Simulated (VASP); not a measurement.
# Si16C17 (a cell with a defect) in VASP: relaxation of the atoms with PBE

Aim: the relaxation of the atoms of Si16C17 (a cell with a defect) with PBE.

Everything below comes from runs of VASP 6.6.1. Logs are shortened: lines on timing, memory, paths and dates and some standing lists are left out, and cuts for length are marked.

### Step 1. The cell of the first run

The cell holds a defect, 33 atoms: a = 7.586 Å, b = 7.586 Å, c = 7.586 Å, α = 109.47°, β = 109.47°, γ = 109.47°.

### Step 2. Relaxation of the atoms, PBE (with an interstitial atom)

INCAR

```
PREC     = Accurate       # precision mode
ENCUT    = 520            # plane-wave cutoff, eV
EDIFF    = 1E-7           # SCF threshold, eV
ISMEAR   = 0              # smearing method
SIGMA    = 0.01           # smearing width, eV
LREAL    = Auto         
LASPH    = T              # aspherical terms in the spheres
NELM     = 80             # most SCF steps
ALGO     = Normal         # electronic algorithm
ISIF     = 2              # what is computed and relaxed
LWAVE    = F              # write WAVECAR
LCHARG   = F              # write CHGCAR
GGA      = PE             # functional
IBRION   = 2              # ionic algorithm
NSW      = 65             # ionic steps
EDIFFG   = -0.025         # ionic threshold
KPAR     = 2
```

KPOINTS

```
Automatic mesh
0
Gamma
  2 2 2
  0.5 0.5 0.5
```

POSCAR

```
Si16C17
1.0
   -4.3797259441     -4.3797259441      4.3797259441
    4.3797259441      4.3797259441      4.3797259441
   -4.3797259441      4.3797259441     -4.3797259441
Si C
16 17
Direct
    0.0000000000      0.2500000000      0.0000000000
    0.2500000000      0.2500000000      0.7500000000
    0.0161990421      0.4945610954      0.7436259722
    0.5000000000      0.2500000000      0.5000000000
    0.2500000000      0.5000000000      0.5000000000
    0.0000000000      0.7500000000      0.5000000000
    0.7500000000      0.2500000000      0.2500000000
    0.5000000000      0.5000000000      0.2500000000
    0.2682176748      0.7546381467      0.2532568128
   -0.0100270839      0.0017882726      0.2601611317
    0.7608149542      0.5054448534      0.0018728580
    0.5000000000      0.7500000000      0.0000000000
    0.2541567792      0.0024646433     -0.0089215853
    0.7587911137      0.7647819545      0.7557339302
    0.5000000000      0.0000000000      0.7500000000
    0.7500000000      0.0000000000      0.5000000000
    0.2500000000      0.5000000000      0.2500000000
    0.5000000000      0.5000000000      0.0000000000
    0.2468048414      0.7676082569      0.0056074520
    0.7431294437      0.4958472352      0.7443997811
    0.5000000000      0.7500000000      0.7500000000
    0.2500000000      0.0000000000      0.7500000000
    0.0000000000      0.5000000000      0.5000000000
    0.7500000000      0.7500000000      0.5000000000
    0.5000000000      0.0000000000      0.5000000000
    0.2500000000      0.2500000000      0.5000000000
   -0.0070163953      0.7584504135      0.2471862835
    0.7500000000      0.0000000000      0.2500000000
    0.5000000000      0.2500000000      0.2500000000
    0.0080951215      0.0059445198      0.0134841774
    0.7500000000      0.2500000000      0.0000000000
    0.0000000000      0.2500000000      0.7500000000
   -0.0184357575      0.7357119951     -0.0073937738
```

Potentials or basis: VASP PAW PBE potentials, release 64 (Si, C).

Run with:

```sh
$ cat potpaw_PBE.64/Si/POTCAR potpaw_PBE.64/C/POTCAR > POTCAR
$ mpirun -np 4 vasp_std > vasp.out
```

OUTCAR:

```text
PREC = Accurate
   ENCUT = 520
   EDIFF = 1E-7
   ISMEAR = 0
   LREAL = Auto
   LASPH = T
   NELM = 80
   ISIF = 2
   GGA = PE
   IBRION = 2
   NSW = 65
   EDIFFG = -0.025

 ion  position               nearest neighbor table
   1  0.000  0.250  0.000-  17 1.90  31 1.90  32 1.90  30 1.91  14 3.01  11 3.06   2 3.10   5 3.10
                             7 3.10  16 3.10   8 3.10  15 3.10   3 3.11  13 3.11   9 3.13
   2  0.250  0.250  0.750-  18 1.90  22 1.90  26 1.90  32 1.90   3 2.96  13 3.03  10 3.04  15 3.10
                             5 3.10   8 3.10   1 3.10   4 3.10  12 3.10   6 3.10  16 3.10
   3  0.016  0.495  0.744-  23 1.83  32 1.84  19 1.96  20 2.08  33 2.31   5 2.96   2 2.96  12 3.00
                             7 3.06  16 3.07   6 3.10   1 3.11  13 3.15
   4  0.500  0.250  0.500-  20 1.85  25 1.90  26 1.90  29 1.90   9 3.07  15 3.10  16 3.10   5 3.10
                             7 3.10   8 3.10   2 3.10  11 3.11
   5  0.250  0.500  0.500-  17 1.90  21 1.90  23 1.90  26 1.90   3 2.96  10 3.09  12 3.10   4 3.10
                             6 3.10   8 3.10   2 3.10   1 3.10  15 3.10   7 3.10   9 3.11
   6  0.000  0.750  0.500-  22 1.90  23 1.90  24 1.90  27 1.92  13 3.04  10 3.05  14 3.08  11 3.09
                             3 3.10   5 3.10  16 3.10  15 3.10   2 3.10   7 3.10   8 3.10
   7  0.750  0.250  0.250-  23 1.90  28 1.90  29 1.90  31 1.90  10 3.03   3 3.06  13 3.07   8 3.10
                             1 3.10   4 3.10  16 3.10  15 3.10   6 3.10   5 3.10  12 3.10  11 3.12
   8  0.500  0.500  0.250-  17 1.90  18 1.90  24 1.90  29 1.90   9 3.01  13 3.08   7 3.10   4 3.10
                            12 3.10   5 3.10   2 3.10  16 3.10   6 3.10   1 3.10  14 3.13
   9  0.268  0.755  0.253-  25 1.83  19 1.87  17 1.88  27 2.08  33 2.32  16 2.98  12 3.01   8 3.01
                             4 3.07  15 3.08   5 3.11   1 3.13  11 3.14
  10  0.990  0.002  0.260-  28 1.79  27 1.82  26 1.90  30 1.93  33 2.30  16 2.97   7 3.03   2 3.04
                            12 3.04   6 3.05  11 3.08   5 3.09  14 3.13
  11  0.761  0.505  0.002-  27 1.85  20 1.89  31 1.91  18 1.96  33 2.02   1 3.06  10 3.08   6 3.09
                             4 3.11   7 3.12  12 3.13  15 3.13  14 3.13   9 3.14
  12  0.500  0.750  0.000-  18 1.90  21 1.90  28 1.90  19 1.98   3 3.00   9 3.01  10 3.04  13 3.09
                            15 3.10  16 3.10   8 3.10   5 3.10   7 3.10   2 3.10  14 3.12  11 3.13
  13  0.254  0.002  0.991-  19 1.81  22 1.81  29 1.90  30 1.94  33 2.37  15 3.02   2 3.03   6 3.04
[... 11 lines left out ...]
  21  0.500  0.750  0.750-   5 1.90  12 1.90  15 1.90  14 1.91
  22  0.250  0.000  0.750-  13 1.81   6 1.90   2 1.90  15 1.90
  23  0.000  0.500  0.500-   3 1.83   5 1.90   6 1.90   7 1.90
  24  0.750  0.750  0.500-  14 1.88   8 1.90   6 1.90  16 1.90
  25  0.500  0.000  0.500-   9 1.83   4 1.90  15 1.90  16 1.90
  26  0.250  0.250  0.500-  10 1.90   4 1.90   5 1.90   2 1.90
  27  0.993  0.758  0.247-  10 1.82  33 1.85  11 1.85   6 1.92   9 2.08
  28  0.750  0.000  0.250-  10 1.79   7 1.90  12 1.90  16 1.90
  29  0.500  0.250  0.250-   4 1.90   7 1.90   8 1.90  13 1.90
  30  0.008  0.006  0.013-  14 1.89   1 1.91  10 1.93  13 1.94  33 1.94
  31  0.750  0.250  0.000-   1 1.90   7 1.90  15 1.90  11 1.91
  32  0.000  0.250  0.750-   3 1.84   2 1.90   1 1.90  16 1.90
  33  0.982  0.736  0.993-  20 1.84  27 1.85  19 1.91  30 1.94  11 2.02  14 2.15  10 2.30   3 2.31
                             9 2.32  13 2.37

  LATTYP: Found a body centered cubic cell.
 ALAT       =     8.7594518882

  Lattice vectors:

 A1 = (  -4.3797259441,  -4.3797259441,   4.3797259441)
 A2 = (   4.3797259441,   4.3797259441,   4.3797259441)
 A3 = (  -4.3797259441,   4.3797259441,  -4.3797259441)

Analysis of symmetry for initial positions (statically):
=====================================================================
 Subroutine PRICEL returns:
 Original cell was already a primitive cell.

 Routine SETGRP: Setting up the symmetry group for a
 body centered cubic supercell.

 Subroutine GETGRP returns: Found  1 space group operations
 (whereof  1 operations were pure point group operations)
 out of a pool of 48 trial point group operations.

The static configuration has the point symmetry C_1 .

Analysis of symmetry for dynamics (positions and initial velocities):
=====================================================================
 Subroutine PRICEL returns:
 Original cell was already a primitive cell.

 Routine SETGRP: Setting up the symmetry group for a
 body centered cubic supercell.

 Subroutine GETGRP returns: Found  1 space group operations
 (whereof  1 operations were pure point group operations)
 out of a pool of 48 trial point group operations.

The dynamic configuration has the point symmetry C_1 .

 Subroutine INISYM returns: Found  1 space group operations
 (whereof  1 operations are pure point group operations),
 and found     1 'primitive' translations

[... 151 lines left out ...]
   EFERMI_NEDOS =   21; number of points for ismear=-14 and -15
   IALGO  =     38    algorithm
   IMIX   =      4    mixing-type and parameters
     AMIX     =   0.40;   BMIX     =  1.00
     AMIX_MAG =   1.60;   BMIX_MAG =  1.00
  volume/ion in A,a.u.               =      10.18        68.72
  Fermi-wavevector in a.u.,A,eV,Ry     =   1.198945  2.265677 19.557950  1.437469
  Thomas-Fermi vector in A             =   2.334821
   LORBIT       =      0    0 simple, 1 ext, 2 COOP (PROOUT), +10 PAW based schemes
   GGA     = PE    functional components
   LHFCALC =     F    Hartree Fock is set to
   AEXX    =    0.0000 exact exchange contribution
   IVDW    =     0    specifies the selected vdW correction
   LEPSILON=     F    determine dielectric tensor
   LRPA    =     F    only Hartree local field effects (RPA)
 conjugate gradient relaxation of ions
 non-spin polarized calculation
 Gauss-broadening in eV      SIGMA  =   0.01
  energy-cutoff  :      520.00
  volume of cell :      336.05
 maximum number of plane-waves:      9092
   NGX = 29   NGY = 29   NGZ = 29

--------------------------------------- Ionic step        1  -------------------------------------------

 number of electron     131.9999990 magnetization

 Free energy of the ion-electron system (eV)
  ---------------------------------------------------
  ext. energy  EPLUGINS =         0.00000000
  ---------------------------------------------------
  free energy    TOTEN  =      -238.18300574 eV

  energy without entropy =     -238.18300574  energy(sigma->0) =     -238.18300574

------------------------ aborting loop because EDIFF is reached ----------------------------------------

  FORCE on cell =-STRESS in cart. coord.  units (eV):
  Direction    XX          YY          ZZ          XY          YZ          ZX
  --------------------------------------------------------------------------------------
  -------------------------------------------------------------------------------------
  Total       11.3179920     11.7638345     13.5140693     -0.7033646      2.2786405      2.2092396
  in kB       53.9608976     56.0865450     64.4311561     -3.3534379     10.8638958     10.5330125
  external PRESSURE =      58.1595329 kB  Pullay stress =       0.0000000 kB
[... 121 lines left out ...]
--------------------------------------- Ionic step        3  -------------------------------------------

 number of electron     131.9999995 magnetization

 E-fermi :  10.1219     XC(G=0): -11.4341

 val. band max:       10.0320427099   @ k =   0.2500   0.2500   0.2500
 cond. band min:      10.2382687992   @ k =   0.2500   0.2500  -0.2500
 fundamental gap:      0.2062260893
 Fermi energy:        10.1219134952

 k-point     1 :       0.2500    0.2500    0.2500
  band No.  band energies     occupation
      1      -7.7420      2.00000
      2      -6.1463      2.00000
      3      -6.0944      2.00000
      4      -6.0357      2.00000
      5      -4.5344      2.00000
      6      -4.0206      2.00000
[... 313 lines left out ...]
     77      13.3070      0.00000
     78      13.4198      0.00000
 [bands above 78 left out]

------------------------ aborting loop because EDIFF is reached ----------------------------------------

  FORCE on cell =-STRESS in cart. coord.  units (eV):
  Direction    XX          YY          ZZ          XY          YZ          ZX
  --------------------------------------------------------------------------------------
  -------------------------------------------------------------------------------------
  Total        8.7588574      9.6925238     12.4789374      1.6456674      1.5082680     -0.1825166
  in kB       41.7596875     46.2111376     59.4959480      7.8460638      7.1909836     -0.8701862
  external PRESSURE =      49.1555911 kB  Pullay stress =       0.0000000 kB
[... 48 lines left out ...]
  FREE ENERGIE OF THE ION-ELECTRON SYSTEM (eV)
  ---------------------------------------------------
  free  energy   TOTEN  =      -239.5066972088 eV

  energy  without entropy=     -239.5066972088  energy(sigma->0) =     -239.50669721

[... ionic steps 4 to 38 ...]

--------------------------------------- Ionic step       39  -------------------------------------------

 number of electron     132.0000000 magnetization

------------------------ aborting loop because EDIFF is reached ----------------------------------------
[... 129 lines left out ...]
--------------------------------------- Ionic step       41  -------------------------------------------

 number of electron     131.9999999 magnetization

 Free energy of the ion-electron system (eV)
  ---------------------------------------------------
  ext. energy  EPLUGINS =         0.00000000
  ---------------------------------------------------
  free energy    TOTEN  =      -243.14117167 eV

  energy without entropy =     -243.14117167  energy(sigma->0) =     -243.14117167

 E-fermi :   9.0150     XC(G=0): -11.4073

 val. band max:        8.9624554708   @ k =   0.2500   0.2500  -0.2500
 cond. band min:       9.9674650287   @ k =   0.2500  -0.2500   0.2500
 fundamental gap:      1.0050095579
 Fermi energy:         9.0149679217

 k-point     1 :       0.2500    0.2500    0.2500
  band No.  band energies     occupation
      1      -7.2982      2.00000
      2      -6.2657      2.00000
      3      -6.1143      2.00000
      4      -6.0801      2.00000
      5      -4.5512      2.00000
      6      -4.1601      2.00000
[... 313 lines left out ...]
     77      13.3221      0.00000
     78      13.4852      0.00000
 [bands above 78 left out]

------------------------ aborting loop because EDIFF is reached ----------------------------------------

  FORCE on cell =-STRESS in cart. coord.  units (eV):
  Direction    XX          YY          ZZ          XY          YZ          ZX
  --------------------------------------------------------------------------------------
  -------------------------------------------------------------------------------------
  Total        5.1646062      3.7788858     21.8733619      5.3064521     -4.3002367      6.1415067
  in kB       24.6233421     18.0166299    104.2858349     25.2996219    -20.5022794     29.2809199
  external PRESSURE =      48.9752689 kB  Pullay stress =       0.0000000 kB
[... 48 lines left out ...]
  FREE ENERGIE OF THE ION-ELECTRON SYSTEM (eV)
  ---------------------------------------------------
  free  energy   TOTEN  =      -243.1411716709 eV

  energy  without entropy=     -243.1411716709  energy(sigma->0) =     -243.14117167

 reached required accuracy - stopping structural energy minimisation
```

It took 47 min on 4 MPI ranks of Intel Xeon Platinum 8375C at 2.90GHz (Ice Lake), shared host; peak memory 0.33 GiB.

Results:

| Quantity | Value |
| --- | --- |
| Free energy | -243.1412 eV |
| Energy gained by relaxing | 150.2 meV/atom |
| Ionic steps | 41 |
| Pressure after relaxing | 4.9 GPa |
| Largest force after relaxing | 0.015 eV/Å |
| Band gap on the k mesh | 1.00 eV |

Forces in eV/Å, atoms in the order of the input:
```
Si  -0.005 -0.006 -0.003
Si  -0.001 -0.002  0.005
Si   0.004  0.001  0.000
Si  -0.002  0.004  0.004
Si   0.004 -0.001  0.000
Si   0.001 -0.003  0.005
Si   0.004 -0.002  0.002
Si  -0.008  0.000  0.003
Si   0.002 -0.004 -0.007
Si   0.004  0.005 -0.003
Si  -0.001 -0.010  0.000
Si   0.002 -0.004  0.006
Si  -0.003  0.001 -0.004
Si   0.007  0.003 -0.003
Si  -0.004 -0.001  0.003
Si  -0.001  0.001 -0.008
C    0.000  0.002 -0.006
C   -0.003 -0.007  0.002
C   -0.001 -0.003  0.010
C   -0.004  0.005 -0.004
C   -0.005  0.001  0.001
C    0.007  0.006  0.005
C    0.002  0.009 -0.001
C    0.001  0.001  0.006
C    0.004  0.000 -0.002
C    0.001  0.003  0.002
C   -0.004  0.011 -0.010
C    0.003  0.000 -0.003
C    0.010  0.006  0.002
C   -0.005  0.001 -0.010
C    0.000 -0.005  0.006
C    0.003 -0.007 -0.005
C   -0.011 -0.008  0.007
```

Stress tensor (GPa, compression positive):
```
 2.46  2.53  2.93
 2.53  1.80 -2.05
 2.93 -2.05 10.43
```

The path:
| step | energy change (eV) | largest force (eV/Å) | pressure (GPa) |
| --- | --- | --- | --- |
| 1 | 0.0000 | 3.1354 | 5.82 |
| 3 | -1.3237 | 2.9628 | 4.92 |
| 5 | -2.1418 | 1.8654 | 5.07 |
| 7 | -2.9350 | 2.9022 | 5.09 |
| 9 | -3.4959 | 1.9540 | 4.78 |
| 11 | -4.2995 | 2.0465 | 4.88 |
| 13 | -4.6663 | 0.8243 | 4.96 |
| 15 | -4.8409 | 0.9881 | 4.82 |
| 17 | -4.9036 | 0.3735 | 4.91 |
| 19 | -4.9234 | 0.2290 | 4.91 |
| 21 | -4.9370 | 0.1708 | 4.91 |
| 23 | -4.9466 | 0.1922 | 4.97 |
| 25 | -4.9492 | 0.2563 | 4.93 |
| 27 | -4.9514 | 0.0887 | 4.96 |
| 29 | -4.9530 | 0.0796 | 4.94 |
| 31 | -4.9547 | 0.0709 | 4.93 |
| 33 | -4.9562 | 0.0511 | 4.91 |
| 35 | -4.9571 | 0.0566 | 4.90 |
| 37 | -4.9578 | 0.0618 | 4.89 |
| 39 | -4.9580 | 0.0396 | 4.90 |
| 41 | -4.9582 | 0.0152 | 4.90 |

Final structure:
```cif
data_structure
_symmetry_space_group_name_H-M 'P 1'
_symmetry_Int_Tables_number 1
_cell_length_a 7.5859
_cell_length_b 7.5859
_cell_length_c 7.5859
_cell_angle_alpha 109.471
_cell_angle_beta 109.471
_cell_angle_gamma 109.471
_cell_volume 336.05
loop_
_atom_site_label
_atom_site_type_symbol
_atom_site_fract_x
_atom_site_fract_y
_atom_site_fract_z
_atom_site_occupancy
Si1 Si 0.99916 0.26872 0.00003 1
Si2 Si 0.24421 0.25043 0.74399 1
Si3 Si 0.01747 0.51759 0.75761 1
Si4 Si 0.51267 0.26675 0.51185 1
Si5 Si 0.25571 0.50693 0.49965 1
Si6 Si 0.99534 0.74654 0.48904 1
Si7 Si 0.75278 0.24629 0.26278 1
Si8 Si 0.49667 0.50761 0.25669 1
Si9 Si 0.25679 0.75843 0.24171 1
Si10 Si 0.00777 0.01656 0.24941 1
Si11 Si 0.71580 0.45861 0.03883 1
Si12 Si 0.51328 0.75996 0.00082 1
Si13 Si 0.25601 0.01060 0.99955 1
Si14 Si 0.76174 0.77119 0.74830 1
Si15 Si 0.49498 0.99459 0.74441 1
Si16 Si 0.75514 0.00803 0.50203 1
C1 C 0.25113 0.51149 0.25203 1
C2 C 0.48843 0.50018 0.00140 1
C3 C 0.27213 0.76950 0.00128 1
C4 C 0.77643 0.53509 0.74632 1
C5 C 0.50653 0.75256 0.74727 1
C6 C 0.24619 0.00029 0.73945 1
C7 C 0.00731 0.50367 0.49638 1
C8 C 0.75214 0.75821 0.49445 1
C9 C 0.50811 0.01168 0.50524 1
C10 C 0.25779 0.26014 0.50358 1
C11 C 0.00480 0.76176 0.22920 1
C12 C 0.75840 0.00214 0.25623 1
C13 C 0.50561 0.26073 0.25672 1
C14 C 0.00877 0.01855 0.00109 1
C15 C 0.73786 0.22181 0.00874 1
C16 C 0.00124 0.25850 0.74793 1
C17 C 0.90235 0.57209 0.97499 1
```

Caveat: the cell differs from its parent crystal (with an interstitial atom).
